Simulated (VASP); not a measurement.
# ScGa15N16 (a cell with a defect) in VASP: relaxation of the atoms with PBE

Aim: the relaxation of the atoms of ScGa15N16 (a cell with a defect) with PBE.

Program: VASP 6.6.1. These are calculated values, not measurements. Logs are shortened: lines on timing, memory, paths and dates and some standing lists are left out, and cuts for length are marked.

### 1 The cell of the first run

The cell holds a defect, 32 atoms: a = 6.437 Å, b = 6.437 Å, c = 10.487 Å, α = 90.00°, β = 90.00°, γ = 120.00°.

### 2 Relaxation of the atoms, PBE

File INCAR:

```
SYSTEM = ScGa15N16
  PREC = Accurate
  ENCUT = 520
  EDIFF = 1E-7
  ISMEAR = -1
  SIGMA = 0.01
  LREAL = Auto
  LASPH = .True.
  NELM = 120
  ALGO = Normal
  ISIF = 2
  LWAVE = .False.
  LCHARG = .False.
  GGA = PE
  IBRION = 2
  NSW = 100
  EDIFFG = -0.03
  GGA_COMPAT = .False.
  NELMIN = 4
```

File KPOINTS:

```
Automatic mesh
0
Gamma
  1 1 1
  0.25 0.25 0.25
```

File POSCAR:

```
ScGa15N16
1.0
    6.4372426900      0.0000000000      0.0000000000
   -3.2186213500      5.5748157000      0.0000000000
    0.0000000000      0.0000000000     10.4870679900
Ga N Sc
15 16 1
Direct
    0.3333333300      0.1666666700      0.2495684300
    0.1666666700      0.3333333300      0.4995684300
    0.3333333300      0.1666666700      0.7495684300
    0.1666666700      0.3333333300      0.9995684300
    0.3333333300      0.6666666700      0.2495684300
    0.1666666700      0.8333333300      0.4995684300
    0.3333333300      0.6666666700      0.7495684300
    0.1666666700      0.8333333300      0.9995684300
    0.8333333300      0.1666666700      0.2495684300
    0.8333333300      0.1666666700      0.7495684300
    0.6666666700      0.3333333300      0.9995684300
    0.8333333300      0.6666666700      0.2495684300
    0.6666666700      0.8333333300      0.4995684300
    0.8333333300      0.6666666700      0.7495684300
    0.6666666700      0.8333333300      0.9995684300
    0.3333333300      0.1666666700      0.4379315700
    0.1666666700      0.3333333300      0.1879315700
    0.3333333300      0.1666666700      0.9379315700
    0.1666666700      0.3333333300      0.6879315700
    0.3333333300      0.6666666700      0.4379315700
    0.1666666700      0.8333333300      0.1879315700
    0.3333333300      0.6666666700      0.9379315700
    0.1666666700      0.8333333300      0.6879315700
    0.8333333300      0.1666666700      0.4379315700
    0.6666666700      0.3333333300      0.1879315700
    0.8333333300      0.1666666700      0.9379315700
    0.6666666700      0.3333333300      0.6879315700
    0.8333333300      0.6666666700      0.4379315700
    0.6666666700      0.8333333300      0.1879315700
    0.8333333300      0.6666666700      0.9379315700
    0.6666666700      0.8333333300      0.6879315700
    0.6666666700      0.3333333300      0.4995684300
```

Potentials or basis: VASP PAW PBE potentials, release 64 (Ga_d, N, Sc_sv).

Launch:

```
$ cat potpaw_PBE.64/Ga_d/POTCAR potpaw_PBE.64/N/POTCAR potpaw_PBE.64/Sc_sv/POTCAR > POTCAR
$ mpirun -np 1 vasp_std > vasp.out
```

OUTCAR:

```text
SYSTEM = ScGa15N16
   PREC = Accurate
   ENCUT = 520
   EDIFF = 1E-7
   ISMEAR = -1
   LREAL = Auto
   LASPH = .True.
   NELM = 120
   ISIF = 2
   GGA = PE
   IBRION = 2
   NSW = 100
   EDIFFG = -0.03
   NELMIN = 4

 ion  position               nearest neighbor table
   1  0.333  0.167  0.250-  17 1.97  25 1.97  21 1.97  16 1.98
   2  0.167  0.333  0.500-  16 1.97  24 1.97  20 1.97  19 1.98
   3  0.333  0.167  0.750-  19 1.97  27 1.97  23 1.97  18 1.98
   4  0.167  0.333  1.000-  18 1.97  26 1.97  22 1.97  17 1.98
   5  0.333  0.667  0.250-  21 1.97  29 1.97  17 1.97  20 1.98
   6  0.167  0.833  0.500-  20 1.97  28 1.97  16 1.97  23 1.98
[... 24 lines left out ...]
  31  0.667  0.833  0.688-  14 1.97   7 1.97  10 1.97  13 1.98
  32  0.667  0.333  0.500-  24 1.97  16 1.97  28 1.97  27 1.98

  LATTYP: Found a hexagonal cell.
 ALAT       =     6.4372426900
 C/A-ratio  =     1.6291242221

  Lattice vectors:

 A1 = (   6.4372426900,   0.0000000000,   0.0000000000)
 A2 = (  -3.2186213500,   5.5748157000,   0.0000000000)
 A3 = (   0.0000000000,   0.0000000000,  10.4870679900)

Analysis of symmetry for initial positions (statically):
=====================================================================
 Subroutine PRICEL returns:
 Original cell was already a primitive cell.

 Routine SETGRP: Setting up the symmetry group for a
 hexagonal supercell.

 Subroutine GETGRP returns: Found  6 space group operations
 (whereof  6 operations were pure point group operations)
 out of a pool of 24 trial point group operations.

The static configuration has the point symmetry C_3v.

Analysis of symmetry for dynamics (positions and initial velocities):
=====================================================================
 Subroutine PRICEL returns:
 Original cell was already a primitive cell.

 Routine SETGRP: Setting up the symmetry group for a
 hexagonal supercell.

 Subroutine GETGRP returns: Found  6 space group operations
 (whereof  6 operations were pure point group operations)
 out of a pool of 24 trial point group operations.

The dynamic configuration has the point symmetry C_3v.

 Subroutine INISYM returns: Found  6 space group operations
 (whereof  6 operations are pure point group operations),
 and found     1 'primitive' translations

----------------------------------------------------------------------------------------

                                     Primitive cell

  volume of cell :     376.3436

  direct lattice vectors                    reciprocal lattice vectors
     6.437242690  0.000000000  0.000000000     0.155346015  0.089689064  0.000000000
    -3.218621350  5.574815700  0.000000000     0.000000000  0.179378127  0.000000000
     0.000000000  0.000000000 10.487067990     0.000000000  0.000000000  0.095355537

  length of vectors
     6.437242690  6.437242693 10.487067990     0.179378127  0.179378127  0.095355537

  position of ions in fractional coordinates (direct lattice)
     0.333333330  0.166666670  0.249568430
     0.166666670  0.333333330  0.499568430
     0.333333330  0.166666670  0.749568430
     0.166666670  0.333333330  0.999568430
     0.333333330  0.666666670  0.249568430
     0.166666670  0.833333330  0.499568430
[... 24 lines left out ...]
     0.666666670  0.833333330  0.687931570
     0.666666670  0.333333330  0.499568430

  ion indices of the primitive-cell ions
   primitive index   ion index
                 1           1
                 2           2
                 3           3
                 4           4
                 5           5
                 6           6
[... 24 lines left out ...]
                31          31
                32          32

----------------------------------------------------------------------------------------

 KPOINTS: Automatic mesh

Automatic generation of k-mesh.
 Grid dimensions read from file:
 generate k-points for:    1    1    1

 Generating k-lattice:

  Cartesian coordinates                     Fractional coordinates (reciprocal lattice)
     0.155346015  0.089689064  0.000000000     1.000000000 -0.000000000  0.000000000
     0.000000000  0.179378127  0.000000000     0.000000000  1.000000000  0.000000000
     0.000000000  0.000000000  0.095355537     0.000000000  0.000000000  1.000000000

  Length of vectors
     0.179378127  0.179378127  0.095355537

  Shift w.r.t. Gamma in fractional coordinates (k-lattice)
     0.250000000  0.250000000  0.250000000

 Subroutine IBZKPT returns following result:
 ===========================================

 Found      1 irreducible k-points:

 Following reciprocal coordinates:
            Coordinates               Weight
  0.250000  0.250000  0.250000     12.000000
   k-points           NKPTS =      1   k-points in BZ     NKDIM =      1   number of bands    NBANDS=    171
   number of dos      NEDOS =    301   number of ions     NIONS =     32
   total plane-waves  NPLWV = 184320
   dimension x,y,z NGX =    48 NGY =   48 NGZ =   80
   dimension x,y,z NGXF=    96 NGYF=   96 NGZF=  160
   ions per type =              15  16   1
   NGX,Y,Z   is equivalent  to a cutoff of  12.40, 12.40, 12.68 a.u.
   NGXF,Y,Z  is equivalent  to a cutoff of  24.79, 24.79, 25.36 a.u.
 SYSTEM =  ScGa15N16
   PREC   = accura    normal or accurate (medium, high low for compatibility)
   ISTART =      0    job   : 0-new  1-cont  2-samecut
   ICHARG =      2    charge: 1-file 2-atom 10-const
   ISPIN  =      1    spin polarized calculation?
   LNONCOLLINEAR =      F non collinear calculations
   LSORBIT =      F    spin-orbit coupling
   LASPH  =      T    aspherical Exc in radial PAW
   ENCUT  =  520.0 eV  38.22 Ry    6.18 a.u.  11.97 11.97 19.50*2*pi/ulx,y,z
   NELM   =    120;   NELMIN=  4; NELMDL= -5     # of ELM steps
   EDIFF  = 0.1E-06   stopping-criterion for ELM
   LREAL  =      T    real-space projection
   EDIFFG = -.3E-01   stopping-criterion for IOM
   NSW    =    100    number of steps for IOM
   IBRION =      2    ionic relax: 0-MD 1-quasi-New 2-CG
   NFREE  =      1    steps in history (QN), initial steepest desc. (CG)
   ISIF   =      2    stress and relaxation
   ISYM   =      2    0-nonsym 1-usesym 2-fastsym
   POTIM  = 0.5000    time-step for ionic-motion
   TEBEG  =    0.0;   TEEND  =   0.0 temperature during run
   PSTRESS=    0.0 pullay stress
   NELECT =     286.0000    total number of electrons
   NUPDOWN=      -1.0000    fix difference up-down
   EMIN   =  10.00;   EMAX   =-10.00  energy-range for DOS
   EFERMI =   0.00;   METHOD = LEGACY
   ISMEAR =    -1;   SIGMA  =   0.01  broadening in eV -4-tet -1-fermi 0-gaus
   EFERMI_NEDOS =   21; number of points for ismear=-14 and -15
   IALGO  =     38    algorithm
   IMIX   =      4    mixing-type and parameters
     AMIX     =   0.40;   BMIX     =  1.00
     AMIX_MAG =   1.60;   BMIX_MAG =  1.00
  volume/ion in A,a.u.               =      11.76        79.37
  Fermi-wavevector in a.u.,A,eV,Ry     =   1.493948  2.823151 30.366561  2.231879
  Thomas-Fermi vector in A             =   2.606283
   LORBIT       =      0    0 simple, 1 ext, 2 COOP (PROOUT), +10 PAW based schemes
   GGA     = PE    functional components
   LHFCALC =     F    Hartree Fock is set to
   AEXX    =    0.0000 exact exchange contribution
   IVDW    =     0    specifies the selected vdW correction
   LEPSILON=     F    determine dielectric tensor
   LRPA    =     F    only Hartree local field effects (RPA)
 conjugate gradient relaxation of ions
 non-spin polarized calculation
  energy-cutoff  :      520.00
  volume of cell :      376.34
 maximum number of plane-waves:     10144
 NGX is ok and might be reduce to    48
   NGX = 23   NGY = 23   NGZ = 39

--------------------------------------- Ionic step        1  -------------------------------------------

 number of electron     285.9999670 magnetization

 Free energy of the ion-electron system (eV)
  ---------------------------------------------------
  ext. energy  EPLUGINS =         0.00000000
  ---------------------------------------------------
  free energy    TOTEN  =      -202.85914302 eV

  energy without entropy =     -202.85914302  energy(sigma->0) =     -202.85914302

------------------------ aborting loop because EDIFF is reached ----------------------------------------

  FORCE on cell =-STRESS in cart. coord.  units (eV):
  Direction    XX          YY          ZZ          XY          YZ          ZX
  --------------------------------------------------------------------------------------
  -------------------------------------------------------------------------------------
  Total        4.2018810      4.2018810      9.4535626     -0.0000000      0.0000000      0.0000000
  in kB       17.8883322     17.8883322     40.2458967     -0.0000000      0.0000000      0.0000000
  external PRESSURE =      25.3408537 kB  Pullay stress =       0.0000000 kB
[... 179 lines left out ...]
  FREE ENERGIE OF THE ION-ELECTRON SYSTEM (eV)
  ---------------------------------------------------
  free  energy   TOTEN  =      -203.2193463971 eV

  energy  without entropy=     -203.2193463971  energy(sigma->0) =     -203.21934640

[... ionic steps 4 to 8 ...]

--------------------------------------- Ionic step        9  -------------------------------------------

 number of electron     285.9999890 magnetization

------------------------ aborting loop because EDIFF is reached ----------------------------------------

  FORCE on cell =-STRESS in cart. coord.  units (eV):
  Direction    XX          YY          ZZ          XY          YZ          ZX
  --------------------------------------------------------------------------------------
  -------------------------------------------------------------------------------------
  Total        2.8862801      2.8862801      8.4493583     -0.0000000      0.0000000      0.0000000
  in kB       12.2875298     12.2875298     35.9707779     -0.0000000      0.0000000      0.0000000
  external PRESSURE =      20.1819458 kB  Pullay stress =       0.0000000 kB
[... 117 lines left out ...]
  energy  without entropy=     -203.2585731079  energy(sigma->0) =     -203.25857311

--------------------------------------- Ionic step       11  -------------------------------------------

 number of electron     285.9999900 magnetization

 Free energy of the ion-electron system (eV)
  ---------------------------------------------------
  ext. energy  EPLUGINS =         0.00000000
  ---------------------------------------------------
  free energy    TOTEN  =      -203.25862538 eV

  energy without entropy =     -203.25862538  energy(sigma->0) =     -203.25862538

 E-fermi :   4.7731     XC(G=0): -11.5212

 val. band max:        4.4350733313   @ k =   0.2500   0.2500   0.2500
 cond. band min:       8.9310408703   @ k =   0.2500   0.2500   0.2500
 fundamental gap:      4.4959675390
 Fermi energy:         4.7731284846

 k-point     1 :       0.2500    0.2500    0.2500
  band No.  band energies     occupation
      1     -42.4487      2.00000
      2     -21.2501      2.00000
      3     -21.2496      2.00000
      4     -21.2073      2.00000
      5     -10.3616      2.00000
      6     -10.1369      2.00000
[... 147 lines left out ...]
    154      10.5005      0.00000
    155      10.7535      0.00000
 [bands above 155 left out]

------------------------ aborting loop because EDIFF is reached ----------------------------------------

  FORCE on cell =-STRESS in cart. coord.  units (eV):
  Direction    XX          YY          ZZ          XY          YZ          ZX
  --------------------------------------------------------------------------------------
  -------------------------------------------------------------------------------------
  Total        2.8618399      2.8618399      8.4876801     -0.0000000      0.0000000      0.0000000
  in kB       12.1834822     12.1834822     36.1339221     -0.0000000      0.0000000      0.0000000
  external PRESSURE =      20.1669621 kB  Pullay stress =       0.0000000 kB
[... 47 lines left out ...]
  FREE ENERGIE OF THE ION-ELECTRON SYSTEM (eV)
  ---------------------------------------------------
  free  energy   TOTEN  =      -203.2586253809 eV

  energy  without entropy=     -203.2586253809  energy(sigma->0) =     -203.25862538

 reached required accuracy - stopping structural energy minimisation
```

Run time: 64 min. Hardware: 1 thread of Intel Xeon 8259CL, shared host; peak memory 0.5 GiB.

What came out:

```yaml
Free_energy: -203.2586 eV
Energy_gained_by_relaxing: 12.5 meV/atom
Ionic_steps: 11
Pressure_after_relaxing: 2.0 GPa
Largest_force_after_relaxing: 0.030 eV/Å
Band_gap_on_the_k_mesh: 4.50 eV
```

Forces in eV/Å, atoms in the order of the input:
```
Ga  -0.005 -0.003  0.006
Ga   0.000 -0.012 -0.002
Ga  -0.002 -0.001 -0.009
Ga   0.000 -0.001  0.015
Ga   0.000  0.000 -0.003
Ga  -0.011  0.006 -0.002
Ga   0.000  0.000 -0.030
Ga  -0.001  0.000  0.015
Ga   0.005 -0.003  0.006
Ga   0.002 -0.001 -0.009
Ga   0.000  0.000 -0.021
Ga   0.000  0.006  0.006
Ga   0.011  0.006 -0.002
Ga   0.000  0.003 -0.009
Ga   0.001  0.000  0.015
N   -0.003 -0.002  0.015
N    0.000  0.002 -0.004
N   -0.018 -0.011  0.000
N    0.000 -0.003 -0.015
N    0.000  0.000  0.024
N    0.002 -0.001 -0.004
N    0.000  0.000 -0.023
N   -0.003  0.002 -0.015
N    0.003 -0.002  0.015
N    0.000  0.000 -0.003
N    0.018 -0.011  0.000
N    0.000  0.000  0.017
N    0.000  0.004  0.015
N   -0.002 -0.001 -0.004
N    0.000  0.021  0.000
N    0.003  0.002 -0.015
Sc   0.000  0.000  0.018
```

Step by step:
```tsv
step	energy change (eV)	largest force (eV/Å)	pressure (GPa)
1	0.0000	2.2667	2.53
2	-0.3268	0.7351	2.04
3	-0.3602	0.3787	2.05
4	-0.3851	0.1703	2.03
5	-0.3855	0.1915	2.02
6	-0.3946	0.1028	2.01
7	-0.3951	0.1054	2.01
8	-0.3985	0.0707	2.02
9	-0.3986	0.0846	2.02
10	-0.3994	0.0403	2.02
11	-0.3995	0.0296	2.02
```

Final structure:
```xyz
32
Lattice="6.4372 0.0000 0.0000 -3.2186 5.5748 0.0000 0.0000 0.0000 10.4871" Properties=species:S:1:pos:R:3 pbc="T T T"
Ga    1.5967    0.9219    2.5926
Ga    0.0000    1.8475    5.2219
Ga    1.5987    0.9230    7.8914
Ga    0.0000    1.8641   10.4829
Ga    0.0000    3.7165    2.6133
Ga   -1.6187    4.6511    5.2219
Ga    0.0000    3.7165    7.8536
Ga   -1.6043    4.6428   10.4829
Ga    4.8405    0.9219    2.5926
Ga    4.8385    0.9230    7.8914
Ga    3.2186    1.8583   10.4834
Ga    3.2186    3.7311    2.5926
Ga    1.6187    4.6511    5.2219
Ga    3.2186    3.7288    7.8914
Ga    1.6043    4.6428   10.4829
N     1.5507    0.8953    4.5442
N     0.0000    1.8670    1.9614
N     1.6046    0.9264    9.8586
N     0.0000    1.8556    7.2167
N     0.0000    3.7165    4.5963
N    -1.6018    4.6413    1.9614
N     0.0000    3.7165    9.8303
N    -1.6116    4.6470    7.2167
N     4.8866    0.8953    4.5442
N     3.2186    1.8583    1.9773
N     4.8326    0.9264    9.8586
N     3.2186    1.8583    7.3266
N     3.2186    3.7843    4.5442
N     1.6018    4.6413    1.9614
N     3.2186    3.7220    9.8586
N     1.6116    4.6470    7.2167
Sc    3.2186    1.8583    5.2642
```

Levels at points of the mesh, in eV from the valence-band top:
```tsv
k point	band 139	band 140	band 141	band 142	band 143	band 144	band 145	band 146	band 147	band 148
(0.25, 0.25, 0.25)	-0.47	-0.31	-0.25	-0.08	0.00	4.50	4.74	4.88	5.07	5.25
```

Caveat: the k points lie up to 1.13 Å⁻¹ apart.
